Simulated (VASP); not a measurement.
# GaP (R-3m) in VASP: a series of runs

Runs on GaP. Level: PBE. Tasks: single point, relaxation of the atoms.

Everything below comes from runs of VASP 6.6.1. Logs are shortened: lines on timing, memory, paths and dates and some standing lists are left out, and cuts for length are marked.

**1. The cell of the first run**

The structure is trigonal, space group R-3m (No. 166). Conventional cell: a = 3.886 Å, b = 3.886 Å, c = 19.292 Å, α = 90.00°, β = 90.00°, γ = 120.00°. Within 3.2 Å of Ga (site symmetry 3m) lie 3 P at 2.40 Å and 1 Ga at 2.49 Å. P (site symmetry 3m) has 1 P at 2.22 Å and 3 Ga at 2.40 Å within 2.9 Å.

**2. Single point, PBE**

Input file INCAR:

```
SYSTEM = GaP
  PREC = Accurate
  ENCUT = 520
  EDIFF = 1E-7
  ISMEAR = 0
  SIGMA = 0.02
  LREAL = .FALSE.
  LASPH = .TRUE.
  NELM = 60
  ALGO = Normal
  ISIF = 2
  LWAVE = .FALSE.
  LCHARG = .FALSE.
  GGA = PE
  NBANDS = 26
```

Input file KPOINTS:

```
Automatic mesh
0
G
  9 9 9
  0 0 0
```

Input file POSCAR:

```
GaP
1.0
    1.9430151755      1.1218003346      6.4308101003
   -1.9430151755      1.1218003346      6.4308101003
    0.0000000000     -2.2436006692      6.4308101003
Ga P
2 2
Direct
    0.4355714966      0.4355714966      0.4355714966
    0.5644285034      0.5644285034      0.5644285034
    0.0575279605      0.0575279605      0.0575279605
    0.9424720395      0.9424720395      0.9424720395
```

Potentials or basis: VASP PAW PBE potentials, release 64 (Ga_d, P).

Command:

```bash
cat potpaw_PBE.64/Ga_d/POTCAR potpaw_PBE.64/P/POTCAR > POTCAR
mpirun -np 1 vasp_std > vasp.out
```

OUTCAR:

```text
SYSTEM = GaP
   PREC = Accurate
   ENCUT = 520
   EDIFF = 1E-7
   ISMEAR = 0
   LREAL = .FALSE.
   LASPH = .TRUE.
   NELM = 60
   ISIF = 2
   GGA = PE

 ion  position               nearest neighbor table
   1  0.436  0.436  0.436-   3 2.40   3 2.40   3 2.40   2 2.49
   2  0.564  0.564  0.564-   4 2.40   4 2.40   4 2.40   1 2.49
   3  0.058  0.058  0.058-   4 2.22   1 2.40   1 2.40   1 2.40
   4  0.942  0.942  0.942-   3 2.22   2 2.40   2 2.40   2 2.40

  LATTYP: Found a trigonal (rhomboedric) cell.
 ALAT       =     6.8109516596
 COS(alpha) =     0.8372328403

  Lattice vectors:

 A1 = (   1.9430151755,   1.1218003346,   6.4308101003)
 A2 = (  -1.9430151755,   1.1218003346,   6.4308101003)
 A3 = (   0.0000000000,  -2.2436006692,   6.4308101003)

Analysis of symmetry for initial positions (statically):
=====================================================================
 Subroutine PRICEL returns:
 Original cell was already a primitive cell.

 Routine SETGRP: Setting up the symmetry group for a
 trigonal (rhombohedral) supercell.

 Subroutine GETGRP returns: Found 12 space group operations
 (whereof 12 operations were pure point group operations)
 out of a pool of 12 trial point group operations.

The static configuration has the point symmetry D_3d.

Analysis of symmetry for dynamics (positions and initial velocities):
=====================================================================
 Subroutine PRICEL returns:
 Original cell was already a primitive cell.

 Routine SETGRP: Setting up the symmetry group for a
 trigonal (rhombohedral) supercell.

 Subroutine GETGRP returns: Found 12 space group operations
 (whereof 12 operations were pure point group operations)
 out of a pool of 12 trial point group operations.

The dynamic configuration has the point symmetry D_3d.

 Subroutine INISYM returns: Found 12 space group operations
 (whereof 12 operations are pure point group operations),
 and found     1 'primitive' translations

----------------------------------------------------------------------------------------

                                     Primitive cell

  volume of cell :      84.1025

  direct lattice vectors                    reciprocal lattice vectors
     1.943015176  1.121800335  6.430810100     0.257332010  0.148570705  0.051833801
    -1.943015176  1.121800335  6.430810100    -0.257332010  0.148570705  0.051833801
     0.000000000 -2.243600669  6.430810100     0.000000000 -0.297141410  0.051833801

  length of vectors
     6.810951660  6.810951660  6.810951660     0.301628514  0.301628514  0.301628514

  position of ions in fractional coordinates (direct lattice)
     0.435571497  0.435571497  0.435571497
     0.564428503  0.564428503  0.564428503
     0.057527961  0.057527961  0.057527961
     0.942472039  0.942472039  0.942472039

  ion indices of the primitive-cell ions
   primitive index   ion index
                 1           1
                 2           2
                 3           3
                 4           4

----------------------------------------------------------------------------------------

 KPOINTS: Automatic mesh

Automatic generation of k-mesh.
 Grid dimensions read from file:
 generate k-points for:    9    9    9

 Generating k-lattice:

  Cartesian coordinates                     Fractional coordinates (reciprocal lattice)
     0.028592446  0.016507856  0.005759311     0.111111111 -0.000000000  0.000000000
    -0.028592446  0.016507856  0.005759311    -0.000000000  0.111111111  0.000000000
     0.000000000 -0.033015712  0.005759311     0.000000000  0.000000000  0.111111111

  Length of vectors
     0.033514279  0.033514279  0.033514279

  Shift w.r.t. Gamma in fractional coordinates (k-lattice)
     0.000000000  0.000000000  0.000000000

 Subroutine IBZKPT returns following result:
 ===========================================

 Found     85 irreducible k-points:

 Following reciprocal coordinates:
            Coordinates               Weight
  0.000000  0.000000  0.000000      1.000000
  0.111111  0.000000 -0.000000      6.000000
  0.222222  0.000000 -0.000000      6.000000
  0.333333  0.000000 -0.000000      6.000000
  0.444444  0.000000 -0.000000      6.000000
  0.111111  0.111111 -0.000000      6.000000
[... 16 lines left out ...]
 -0.333333  0.333333  0.000000      6.000000
  0.444444  0.444444 -0.000000      6.000000
 [... further k-points ...]
   k-points           NKPTS =     85   k-points in BZ     NKDIM =     85   number of bands    NBANDS=     26
   number of dos      NEDOS =    301   number of ions     NIONS =      4
   total plane-waves  NPLWV = 157464
   dimension x,y,z NGX =    54 NGY =   54 NGZ =   54
   dimension x,y,z NGXF=   108 NGYF=  108 NGZF=  108
   ions per type =               2   2
   NGX,Y,Z   is equivalent  to a cutoff of  13.18, 13.18, 13.18 a.u.
   NGXF,Y,Z  is equivalent  to a cutoff of  26.36, 26.36, 26.36 a.u.
 SYSTEM =  GaP
   PREC   = accura    normal or accurate (medium, high low for compatibility)
   ISTART =      0    job   : 0-new  1-cont  2-samecut
   ICHARG =      2    charge: 1-file 2-atom 10-const
   ISPIN  =      1    spin polarized calculation?
   LNONCOLLINEAR =      F non collinear calculations
   LSORBIT =      F    spin-orbit coupling
   LASPH  =      T    aspherical Exc in radial PAW
   ENCUT  =  520.0 eV  38.22 Ry    6.18 a.u.  12.66 12.66 12.66*2*pi/ulx,y,z
   NELM   =     60;   NELMIN=  2; NELMDL= -5     # of ELM steps
   EDIFF  = 0.1E-06   stopping-criterion for ELM
   LREAL  =      F    real-space projection
   EDIFFG = 0.1E-05   stopping-criterion for IOM
   NSW    =      0    number of steps for IOM
   IBRION =     -1    ionic relax: 0-MD 1-quasi-New 2-CG
   NFREE  =      0    steps in history (QN), initial steepest desc. (CG)
   ISIF   =      2    stress and relaxation
   ISYM   =      2    0-nonsym 1-usesym 2-fastsym
   POTIM  = 0.5000    time-step for ionic-motion
   TEBEG  =    0.0;   TEEND  =   0.0 temperature during run
   PSTRESS=    0.0 pullay stress
   NELECT =      36.0000    total number of electrons
   NUPDOWN=      -1.0000    fix difference up-down
   EMIN   =  10.00;   EMAX   =-10.00  energy-range for DOS
   EFERMI =   0.00;   METHOD = LEGACY
   ISMEAR =     0;   SIGMA  =   0.02  broadening in eV -4-tet -1-fermi 0-gaus
   EFERMI_NEDOS =   21; number of points for ismear=-14 and -15
   IALGO  =     38    algorithm
   IMIX   =      4    mixing-type and parameters
     AMIX     =   0.40;   BMIX     =  1.00
     AMIX_MAG =   1.60;   BMIX_MAG =  1.00
  volume/ion in A,a.u.               =      21.03       141.89
  Fermi-wavevector in a.u.,A,eV,Ry     =   1.233785  2.331515 20.711129  1.522225
  Thomas-Fermi vector in A             =   2.368501
   LORBIT       =      0    0 simple, 1 ext, 2 COOP (PROOUT), +10 PAW based schemes
   GGA     = PE    functional components
   LHFCALC =     F    Hartree Fock is set to
   AEXX    =    0.0000 exact exchange contribution
   IVDW    =     0    specifies the selected vdW correction
   LEPSILON=     F    determine dielectric tensor
   LRPA    =     F    only Hartree local field effects (RPA)
 non-spin polarized calculation
 Gauss-broadening in eV      SIGMA  =   0.02
  energy-cutoff  :      520.00
  volume of cell :       84.10
 maximum number of plane-waves:      2284
 NGX is ok and might be reduce to    54

 number of electron      36.0000007 magnetization

 Free energy of the ion-electron system (eV)
  ---------------------------------------------------
  ext. energy  EPLUGINS =         0.00000000
  ---------------------------------------------------
  free energy    TOTEN  =       -17.73836449 eV

  energy without entropy =      -17.73836449  energy(sigma->0) =      -17.73836449

 E-fermi :   4.7653     XC(G=0):  -9.6673

 val. band max:        4.6132435614   @ k =   0.0000   0.0000   0.0000
 cond. band min:       5.5492337670   @ k =  -0.4444  -0.4444   0.1111
 fundamental gap:      0.9359902057
 Fermi energy:         4.7653403631

 k-point     1 :       0.0000    0.0000    0.0000
  band No.  band energies     occupation
      1     -10.1476      2.00000
      2     -10.0188      2.00000
      3     -10.0188      2.00000
      4     -10.0036      2.00000
      5     -10.0036      2.00000
      6      -9.9525      2.00000
[... 18 lines left out ...]
     25       9.0309      0.00000
     26      12.6929      0.00000

 k-point     2 :       0.1111    0.0000   -0.0000
  band No.  band energies     occupation
      1     -10.1450      2.00000
      2     -10.0334      2.00000
      3     -10.0174      2.00000
      4     -10.0108      2.00000
      5      -9.9985      2.00000
      6      -9.9547      2.00000
[... 18 lines left out ...]
     25       9.4465      0.00000
     26      12.7759      0.00000

 k-point     3 :       0.2222    0.0000   -0.0000
  band No.  band energies     occupation
      1     -10.1390      2.00000
      2     -10.0663      2.00000
      3     -10.0265      2.00000
      4     -10.0149      2.00000
      5      -9.9856      2.00000
      6      -9.9606      2.00000
[... 18 lines left out ...]
     25      10.4879      0.00000
     26      11.8806      0.00000

 k-point     4 :       0.3333    0.0000   -0.0000
  band No.  band energies     occupation
      1     -10.1337      2.00000
      2     -10.0984      2.00000
      3     -10.0408      2.00000
      4     -10.0131      2.00000
      5      -9.9709      2.00000
      6      -9.9676      2.00000
[... 18 lines left out ...]
     25      11.4188      0.00000
     26      11.7239      0.00000

 k-point     5 :       0.4444    0.0000   -0.0000
  band No.  band energies     occupation
      1     -10.1304      2.00000
      2     -10.1181      2.00000
      3     -10.0482      2.00000
      4     -10.0124      2.00000
      5      -9.9723      2.00000
      6      -9.9613      2.00000
[... 18 lines left out ...]
     25      11.2906      0.00000
     26      11.3619      0.00000

 k-point     6 :       0.1111    0.1111   -0.0000
  band No.  band energies     occupation
      1     -10.1449      2.00000
      2     -10.0319      2.00000
      3     -10.0181      2.00000
      4     -10.0118      2.00000
      5      -9.9983      2.00000
      6      -9.9547      2.00000
[... 427 lines left out ...]
 k-point    21 :       0.4444    0.3333   -0.0000
  band No.  band energies     occupation
      1     -10.1300      2.00000
      2     -10.0881      2.00000
      3     -10.0633      2.00000
      4     -10.0153      2.00000
      5      -9.9775      2.00000
      6      -9.9576      2.00000
[... 18 lines left out ...]
     25      12.4339      0.00000
     26      13.2952      0.00000

 k-point    22 :      -0.4444    0.3333   -0.0000
  band No.  band energies     occupation
      1     -10.1229      2.00000
      2     -10.1011      2.00000
      3     -10.0650      2.00000
      4     -10.0102      2.00000
      5      -9.9882      2.00000
      6      -9.9475      2.00000
[... 18 lines left out ...]
     25      12.2889      0.00000
     26      13.0999      0.00000

 k-point    23 :      -0.3333    0.3333    0.0000
  band No.  band energies     occupation
      1     -10.1197      2.00000
      2     -10.1098      2.00000
      3     -10.0624      2.00000
      4     -10.0010      2.00000
      5      -9.9996      2.00000
      6      -9.9382      2.00000
[... 18 lines left out ...]
     25      12.1126      0.00000
     26      12.1791      0.00000

 k-point    24 :       0.4444    0.4444   -0.0000
  band No.  band energies     occupation
      1     -10.1320      2.00000
      2     -10.0859      2.00000
      3     -10.0706      2.00000
      4     -10.0174      2.00000
      5      -9.9724      2.00000
      6      -9.9601      2.00000
[... 18 lines left out ...]
     25      13.2891      0.00000
     26      14.2815      0.00000

 [... further k-points ...]

------------------------ aborting loop because EDIFF is reached ----------------------------------------

  FORCE on cell =-STRESS in cart. coord.  units (eV):
  Direction    XX          YY          ZZ          XY          YZ          ZX
  --------------------------------------------------------------------------------------
  -------------------------------------------------------------------------------------
  Total       -0.0242625     -0.0242625      0.0060216      0.0000000     -0.0000000      0.0000000
  in kB       -0.4622086     -0.4622086      0.1147126      0.0000000     -0.0000000      0.0000000
  external PRESSURE =      -0.2699016 kB  Pullay stress =       0.0000000 kB

 VOLUME and BASIS-vectors are now :
 -----------------------------------------------------------------------------
  energy-cutoff  :      520.00
  volume of cell :       84.10
      direct lattice vectors                 reciprocal lattice vectors
     1.943015176  1.121800335  6.430810100     0.257332010  0.148570705  0.051833801
    -1.943015176  1.121800335  6.430810100    -0.257332010  0.148570705  0.051833801
     0.000000000 -2.243600669  6.430810100     0.000000000 -0.297141410  0.051833801

 POSITION                                       TOTAL-FORCE (eV/Angst)
 -----------------------------------------------------------------------------------
      0.00000      0.00000      8.40323         0.000000     -0.000000     -0.001893
      0.00000      0.00000     10.88920         0.000000     -0.000000      0.001893
      0.00000      0.00000      1.10985         0.000000      0.000000     -0.035178
      0.00000      0.00000     18.18258         0.000000     -0.000000      0.035178
 -----------------------------------------------------------------------------------
    total drift:                               -0.000000      0.000000      0.000000

  FREE ENERGIE OF THE ION-ELECTRON SYSTEM (eV)
  ---------------------------------------------------
  free  energy   TOTEN  =       -17.7383644887 eV

  energy  without entropy=      -17.7383644887  energy(sigma->0) =      -17.73836449
```

It took 5.7 min on 1 thread of Intel Xeon 6975P-C (Granite Rapids), shared host; peak memory 0.48 GiB.

What came out:

```yaml
Free_energy: -17.7384 eV
Pressure: 0.0 GPa
Largest_force: 0.035 eV/Å
Band_gap_on_the_k_mesh: 0.94 eV (least direct gap 1.13 eV)
```

Forces in eV/Å, atoms in the order of the input:
```
Ga   0.000  0.000 -0.002
Ga   0.000  0.000  0.002
P    0.000  0.000 -0.035
P    0.000  0.000  0.035
```

A k mesh can miss the band edges.

**3. Relaxation of the atoms, PBE**

Input file INCAR:

```
PREC = Accurate ; ENCUT = 520
EDIFF = 1E-7 ; ISMEAR = 0
SIGMA = 0.02 ; LREAL = False
LASPH = True ; NELM = 60
ALGO = Normal ; ISIF = 2
LWAVE = False ; LCHARG = False
GGA = PE ; IBRION = 2
NSW = 60 ; EDIFFG = -0.01
KPAR = 4
```

Input file KPOINTS:

```
Automatic mesh
0
Gamma
  9 9 9
```

Input file POSCAR:

```
GaP
1.0
    1.9430151755      1.1218003346      6.4308101003
   -1.9430151755      1.1218003346      6.4308101003
    0.0000000000     -2.2436006692      6.4308101003
Ga P
2 2
Direct
    0.4353720000      0.4353720000      0.4353720000
    0.5646280000      0.5646280000      0.5646280000
    0.0573890000      0.0573890000      0.0573890000
    0.9426110000      0.9426110000      0.9426110000
```

Potentials or basis: VASP PAW PBE potentials, release 64 (Ga_d, P).

Command:

```bash
cat potpaw_PBE.64/Ga_d/POTCAR potpaw_PBE.64/P/POTCAR > POTCAR
mpirun -np 4 vasp_std > vasp.out
```

Run time: 4.9 min. Hardware: 4 MPI ranks of Oxide Virtual Turin-like, shared host; peak memory 0.48 GiB.

Results (log left out):

```
Free energy                  : -17.7384 eV
Energy gained by relaxing    : 0.0 meV/atom
Ionic steps                  : 3
Pressure after relaxing      : 0.0 GPa
Largest force after relaxing : 0.006 eV/Å
Band gap on the k mesh       : 0.93 eV (least direct gap 1.13 eV)
```

Forces in eV/Å, atoms in the order of the input:
```
Ga   0.000  0.000 -0.002
Ga   0.000  0.000  0.002
P    0.000  0.000  0.006
P    0.000  0.000 -0.006
```

Stress tensor (GPa, compression positive):
```
-0.09  0.00  0.00
 0.00 -0.09  0.00
 0.00  0.00  0.09
```

Step by step:
```
step  energy change (eV)  largest force (eV/Å)  pressure (GPa)
   1              0.0000                0.0549            0.02
   2             -0.0002                0.0117            0.00
   3             -0.0002                0.0064           -0.03
```

Final structure:
```cif
data_structure
_symmetry_space_group_name_H-M 'P 1'
_symmetry_Int_Tables_number 1
_cell_length_a 6.8110
_cell_length_b 6.8110
_cell_length_c 6.8110
_cell_angle_alpha 33.151
_cell_angle_beta 33.151
_cell_angle_gamma 33.151
_cell_volume 84.10
loop_
_atom_site_label
_atom_site_type_symbol
_atom_site_fract_x
_atom_site_fract_y
_atom_site_fract_z
_atom_site_occupancy
Ga1 Ga 0.43555 0.43555 0.43555 1
Ga2 Ga 0.56445 0.56445 0.56445 1
P1 P 0.05743 0.05743 0.05743 1
P2 P 0.94257 0.94257 0.94257 1
```

Levels at points of the mesh, in eV from the valence-band top:
```tsv
k point	band 14	band 15	band 16	band 17	band 18	band 19	band 20	band 21	band 22
(0.00, 0.00, 0.00)	-1.79	-1.79	-0.27	0.00	0.00	1.14	1.49	2.75	3.66
```
